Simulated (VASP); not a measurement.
# AlNi (Pm-3m) in VASP: single point with r2SCAN

Aim: the single point of AlNi with r2SCAN.

Program: VASP 6.6.1. These are calculated values, not measurements. Logs are shortened: lines on timing, memory, paths and dates and some standing lists are left out, and cuts for length are marked.

**1. The cell of the first run**

The structure is cubic, space group Pm-3m (No. 221). Conventional cell: a = 2.863 Å, b = 2.863 Å, c = 2.863 Å, α = 90.00°, β = 90.00°, γ = 90.00°. Within 3.3 Å of Al (site symmetry m-3m) lie 8 Ni at 2.48 Å and 6 Al at 2.86 Å. Ni (site symmetry m-3m) has 8 Al at 2.48 Å and 6 Ni at 2.86 Å within 3.3 Å.

**2. Single point, r2SCAN**

POSCAR

```
AlNi
1.0
    2.8631990699      0.0000000000      0.0000000000
    0.0000000000      2.8631990699      0.0000000000
    0.0000000000      0.0000000000      2.8631990699
Al Ni
1 1
Direct
    0.0000000000      0.0000000000      0.0000000000
    0.5000000000      0.5000000000      0.5000000000
```

INCAR.step1

```
SYSTEM = AlNi
ALGO = Normal
EDIFF = 1E-5
ENCUT = 660
GGA = PE
GGA_COMPAT = .FALSE.
ISMEAR = -1
LASPH = .TRUE.
LCHARG = .FALSE.
LREAL = .FALSE.
LWAVE = .TRUE.
NBANDS = 14
NELM = 120
PREC = Accurate
SIGMA = 0.05
```

INCAR.step2

```
SYSTEM = AlNi
ALGO = Normal
EDIFF = 1E-6
ENCUT = 660
GGA_COMPAT = .FALSE.
ISIF = 2
ISMEAR = -1
ISTART = 1
LASPH = .TRUE.
LCHARG = .TRUE.
LELF = .TRUE.
LMIXTAU = .TRUE.
LREAL = .FALSE.
LVHAR = .TRUE.
LWAVE = .FALSE.
METAGGA = R2SCAN
NBANDS = 14
NELM = 120
PREC = Accurate
SIGMA = 0.05
```

KPOINTS

```
k-points
0
G
  14 14 14
  0 0 0
```

Potentials or basis: VASP PAW PBE potentials, release 64 (Al, Ni).

Launch:

```bash
cat potpaw_PBE.64/Al/POTCAR potpaw_PBE.64/Ni/POTCAR > POTCAR
cp INCAR.step1 INCAR
mpirun -np 1 vasp_std > vasp.out
cp INCAR.step2 INCAR
mpirun -np 1 vasp_std > vasp.out
```

OUTCAR:

```text
SYSTEM = AlNi
   EDIFF = 1E-6
   ENCUT = 660
   ISIF = 2
   ISMEAR = -1
   ISTART = 1
   LASPH = .TRUE.
   LREAL = .FALSE.
   METAGGA = R2SCAN
   NELM = 120
   PREC = Accurate

 ion  position               nearest neighbor table
   1  0.000  0.000  0.000-   2 2.48   2 2.48   2 2.48   2 2.48   2 2.48   2 2.48   2 2.48   2 2.48

   2  0.500  0.500  0.500-   1 2.48   1 2.48   1 2.48   1 2.48   1 2.48   1 2.48   1 2.48   1 2.48

  LATTYP: Found a simple cubic cell.
 ALAT       =     2.8631990699

  Lattice vectors:

 A1 = (   2.8631990699,   0.0000000000,   0.0000000000)
 A2 = (   0.0000000000,   2.8631990699,   0.0000000000)
 A3 = (   0.0000000000,   0.0000000000,   2.8631990699)

Analysis of symmetry for initial positions (statically):
=====================================================================
 Subroutine PRICEL returns:
 Original cell was already a primitive cell.

 Routine SETGRP: Setting up the symmetry group for a
 simple cubic supercell.

 Subroutine GETGRP returns: Found 48 space group operations
 (whereof 48 operations were pure point group operations)
 out of a pool of 48 trial point group operations.

The static configuration has the point symmetry O_h .

Analysis of symmetry for dynamics (positions and initial velocities):
=====================================================================
 Subroutine PRICEL returns:
 Original cell was already a primitive cell.

 Routine SETGRP: Setting up the symmetry group for a
 simple cubic supercell.

 Subroutine GETGRP returns: Found 48 space group operations
 (whereof 48 operations were pure point group operations)
 out of a pool of 48 trial point group operations.

The dynamic configuration has the point symmetry O_h .

 Subroutine INISYM returns: Found 48 space group operations
 (whereof 48 operations are pure point group operations),
 and found     1 'primitive' translations

----------------------------------------------------------------------------------------

                                     Primitive cell

  volume of cell :      23.4722

  direct lattice vectors                    reciprocal lattice vectors
     2.863199070  0.000000000  0.000000000     0.349259683  0.000000000  0.000000000
     0.000000000  2.863199070  0.000000000     0.000000000  0.349259683  0.000000000
     0.000000000  0.000000000  2.863199070     0.000000000  0.000000000  0.349259683

  length of vectors
     2.863199070  2.863199070  2.863199070     0.349259683  0.349259683  0.349259683

  position of ions in fractional coordinates (direct lattice)
     0.000000000  0.000000000  0.000000000
     0.500000000  0.500000000  0.500000000

  ion indices of the primitive-cell ions
   primitive index   ion index
                 1           1
                 2           2

----------------------------------------------------------------------------------------

 KPOINTS: k-points

Automatic generation of k-mesh.
 Grid dimensions read from file:
 generate k-points for:   14   14   14

 Generating k-lattice:

  Cartesian coordinates                     Fractional coordinates (reciprocal lattice)
     0.024947120  0.000000000  0.000000000     0.071428571  0.000000000  0.000000000
     0.000000000  0.024947120  0.000000000     0.000000000  0.071428571  0.000000000
     0.000000000  0.000000000  0.024947120     0.000000000  0.000000000  0.071428571

  Length of vectors
     0.024947120  0.024947120  0.024947120

  Shift w.r.t. Gamma in fractional coordinates (k-lattice)
     0.000000000  0.000000000  0.000000000

 Subroutine IBZKPT returns following result:
 ===========================================

 Found    120 irreducible k-points:

 Following reciprocal coordinates:
            Coordinates               Weight
  0.000000  0.000000  0.000000      1.000000
  0.071429  0.000000  0.000000      6.000000
  0.142857  0.000000  0.000000      6.000000
  0.214286  0.000000  0.000000      6.000000
  0.285714  0.000000  0.000000      6.000000
  0.357143  0.000000  0.000000      6.000000
[... 16 lines left out ...]
  0.285714  0.214286  0.000000     24.000000
  0.357143  0.214286  0.000000     24.000000
 [... further k-points ...]
   k-points           NKPTS =    120   k-points in BZ     NKDIM =    120   number of bands    NBANDS=     14
   number of dos      NEDOS =    301   number of ions     NIONS =      2
   total plane-waves  NPLWV =  13824
   dimension x,y,z NGX =    24 NGY =   24 NGZ =   24
   dimension x,y,z NGXF=    48 NGYF=   48 NGZF=   48
   ions per type =               1   1
   NGX,Y,Z   is equivalent  to a cutoff of  13.94, 13.94, 13.94 a.u.
   NGXF,Y,Z  is equivalent  to a cutoff of  27.87, 27.87, 27.87 a.u.
 SYSTEM =  AlNi
   PREC   = accura    normal or accurate (medium, high low for compatibility)
   ISTART =      1    job   : 0-new  1-cont  2-samecut
   ICHARG =      0    charge: 1-file 2-atom 10-const
   ISPIN  =      1    spin polarized calculation?
   LNONCOLLINEAR =      F non collinear calculations
   LSORBIT =      F    spin-orbit coupling
   LASPH  =      T    aspherical Exc in radial PAW
   ENCUT  =  660.0 eV  48.51 Ry    6.96 a.u.   6.00  6.00  6.00*2*pi/ulx,y,z
   NELM   =    120;   NELMIN=  2; NELMDL=  0     # of ELM steps
   EDIFF  = 0.1E-05   stopping-criterion for ELM
   LREAL  =      F    real-space projection
   EDIFFG = 0.1E-04   stopping-criterion for IOM
   NSW    =      0    number of steps for IOM
   IBRION =     -1    ionic relax: 0-MD 1-quasi-New 2-CG
   NFREE  =      0    steps in history (QN), initial steepest desc. (CG)
   ISIF   =      2    stress and relaxation
   ISYM   =      2    0-nonsym 1-usesym 2-fastsym
   POTIM  = 0.5000    time-step for ionic-motion
   TEBEG  =    0.0;   TEEND  =   0.0 temperature during run
   PSTRESS=    0.0 pullay stress
   NELECT =      13.0000    total number of electrons
   NUPDOWN=      -1.0000    fix difference up-down
   EMIN   =  10.00;   EMAX   =-10.00  energy-range for DOS
   EFERMI =   0.00;   METHOD = LEGACY
   ISMEAR =    -1;   SIGMA  =   0.05  broadening in eV -4-tet -1-fermi 0-gaus
   EFERMI_NEDOS =   21; number of points for ismear=-14 and -15
   IALGO  =     38    algorithm
   IMIX   =      4    mixing-type and parameters
     AMIX     =   0.40;   BMIX     =  1.00
     AMIX_MAG =   1.60;   BMIX_MAG =  1.00
  volume/ion in A,a.u.               =      11.74        79.20
  Fermi-wavevector in a.u.,A,eV,Ry     =   1.344429  2.540602 24.592370  1.807488
  Thomas-Fermi vector in A             =   2.472423
   LORBIT       =      0    0 simple, 1 ext, 2 COOP (PROOUT), +10 PAW based schemes
   METAGGA = R2SCAN    functional components
   LHFCALC =     F    Hartree Fock is set to
   AEXX    =    0.0000 exact exchange contribution
   IVDW    =     0    specifies the selected vdW correction
   LEPSILON=     F    determine dielectric tensor
   LRPA    =     F    only Hartree local field effects (RPA)
 non-spin polarized calculation
  energy-cutoff  :      660.00
  volume of cell :       23.47
 maximum number of plane-waves:       922
 NGX is ok and might be reduce to    24

 number of electron      13.0000011 magnetization

 Free energy of the ion-electron system (eV)
  ---------------------------------------------------
  ext. energy  EPLUGINS =         0.00000000
  ---------------------------------------------------
  free energy    TOTEN  =       -20.07108113 eV

  energy without entropy =      -20.06321129  energy(sigma->0) =      -20.06714621

 E-fermi :  10.1076     XC(G=0): -13.1117

 val. band max:       10.0925102490   @ k =   0.5000   0.5000   0.2857
 cond. band min:      10.1088630244   @ k =   0.3571   0.2143   0.0714
 fundamental gap:      0.0163527753
 Fermi energy:        10.1076369127

 k-point     1 :       0.0000    0.0000    0.0000
  band No.  band energies     occupation
      1      -1.7213      2.00000
      2       6.6965      2.00000
      3       6.6965      2.00000
      4       8.4915      2.00000
      5       8.4915      2.00000
      6       8.4915      2.00000
      7      16.1101      0.00000
      8      16.1101      0.00000
      9      16.1101      0.00000
     10      18.5902      0.00000
     11      18.5902      0.00000
     12      25.5173      0.00000
     13      32.3889      0.00000
     14      32.3889      0.00000

 k-point     2 :       0.0714    0.0000    0.0000
  band No.  band energies     occupation
      1      -1.6210      2.00000
      2       6.6873      2.00000
      3       6.7210      2.00000
      4       8.4484      2.00000
      5       8.4484      2.00000
      6       8.4960      2.00000
      7      15.0147      0.00000
      8      16.2413      0.00000
      9      16.2413      0.00000
     10      18.5978      0.00000
     11      19.6072      0.00000
     12      25.8468      0.00000
     13      31.2727      0.00000
     14      31.2727      0.00000

 k-point     3 :       0.1429    0.0000    0.0000
  band No.  band energies     occupation
      1      -1.3216      2.00000
      2       6.6343      2.00000
      3       6.7905      2.00000
      4       8.3320      2.00000
      5       8.3320      2.00000
      6       8.5089      2.00000
      7      13.2965      0.00000
      8      16.6226      0.00000
      9      16.6226      0.00000
     10      18.6203      0.00000
     11      21.0543      0.00000
     12      26.8865      0.00000
     13      29.4518      0.00000
     14      29.4518      0.00000

 k-point     4 :       0.2143    0.0000    0.0000
  band No.  band energies     occupation
      1      -0.8276      2.00000
      2       6.4507      2.00000
      3       6.8931      2.00000
      4       8.1738      2.00000
      5       8.1738      2.00000
      6       8.5275      2.00000
      7      11.7183      0.00000
      8      17.2242      0.00000
      9      17.2242      0.00000
     10      18.6562      0.00000
     11      22.2266      0.00000
     12      27.6241      0.00000
     13      27.6241      0.00000
     14      28.6250      0.00000

 k-point     5 :       0.2857    0.0000    0.0000
  band No.  band energies     occupation
      1      -0.1472      2.00000
      2       5.9851      2.00000
      3       7.0103      2.00000
      4       8.0098      2.00000
      5       8.0098      2.00000
      6       8.5482      2.00000
      7      10.5276      0.00045
      8      18.0116      0.00000
      9      18.0116      0.00000
     10      18.7017      0.00000
     11      23.1827      0.00000
[... 276 lines left out ...]
 k-point    22 :       0.2143    0.2143    0.0000
  band No.  band energies     occupation
      1       0.0406      2.00000
      2       6.7261      2.00000
      3       6.7342      2.00000
      4       7.8191      2.00000
      5       8.1819      2.00000
      6       8.2715      2.00000
      7      11.8262      0.00000
      8      13.3333      0.00000
      9      18.2953      0.00000
     10      20.1370      0.00000
     11      23.2814      0.00000
     12      25.7520      0.00000
     13      28.1413      0.00000
     14      28.2819      0.00000

 k-point    23 :       0.2857    0.2143    0.0000
  band No.  band energies     occupation
      1       0.6982      2.00000
      2       6.3321      2.00000
      3       6.9091      2.00000
      4       7.7237      2.00000
      5       8.0596      2.00000
      6       8.2662      2.00000
      7      10.8845      0.00000
      8      13.5216      0.00000
      9      19.0578      0.00000
     10      19.5693      0.00000
     11      22.5603      0.00000
     12      26.5330      0.00000
     13      27.0387      0.00000
     14      28.6452      0.00000

 k-point    24 :       0.3571    0.2143    0.0000
  band No.  band energies     occupation
      1       1.5179      2.00000
      2       5.6119      2.00000
      3       7.0956      2.00000
      4       7.6706      2.00000
      5       7.9311      2.00000
      6       8.2870      2.00000
      7      10.0435      1.56617
      8      14.1742      0.00000
      9      18.4517      0.00000
     10      19.9766      0.00000
     11      22.5546      0.00000
     12      24.9763      0.00000
     13      27.3202      0.00000
     14      29.0033      0.00000

 [... further k-points ...]

------------------------ aborting loop because EDIFF is reached ----------------------------------------

  FORCE on cell =-STRESS in cart. coord.  units (eV):
  Direction    XX          YY          ZZ          XY          YZ          ZX
  --------------------------------------------------------------------------------------
  -------------------------------------------------------------------------------------
  Total       -0.0356473     -0.0356473     -0.0356473      0.0000000      0.0000000      0.0000000
  in kB       -2.4332279     -2.4332279     -2.4332279      0.0000000      0.0000000      0.0000000
  external PRESSURE =      -2.4332279 kB  Pullay stress =       0.0000000 kB

 VOLUME and BASIS-vectors are now :
 -----------------------------------------------------------------------------
  energy-cutoff  :      660.00
  volume of cell :       23.47
      direct lattice vectors                 reciprocal lattice vectors
     2.863199070  0.000000000  0.000000000     0.349259683  0.000000000  0.000000000
     0.000000000  2.863199070  0.000000000     0.000000000  0.349259683  0.000000000
     0.000000000  0.000000000  2.863199070     0.000000000  0.000000000  0.349259683

 POSITION                                       TOTAL-FORCE (eV/Angst)
 -----------------------------------------------------------------------------------
      0.00000      0.00000      0.00000         0.000000      0.000000      0.000000
      1.43160      1.43160      1.43160         0.000000      0.000000      0.000000
 -----------------------------------------------------------------------------------
    total drift:                                0.000000      0.000000     -0.000000

  FREE ENERGIE OF THE ION-ELECTRON SYSTEM (eV)
  ---------------------------------------------------
  free  energy   TOTEN  =       -20.0710811307 eV

  energy  without entropy=      -20.0632112866  energy(sigma->0) =      -20.06714621
```

Run time: 2 min. Hardware: 1 thread of Intel Xeon 8481C, shared host; peak memory 0.19 GiB.

What came out:

| Property | Result |
| --- | --- |
| Free energy | -20.0711 eV |
| Pressure | -0.2 GPa |
| Band gap on the k mesh | zero (an odd number of electrons rules out a gap without spin polarisation) |

Caveat: the PAW data sets were made with another functional, which shifts forces and pressure a little. Spin polarisation is off, so any magnetic state and its effect on volume and gap are missing.
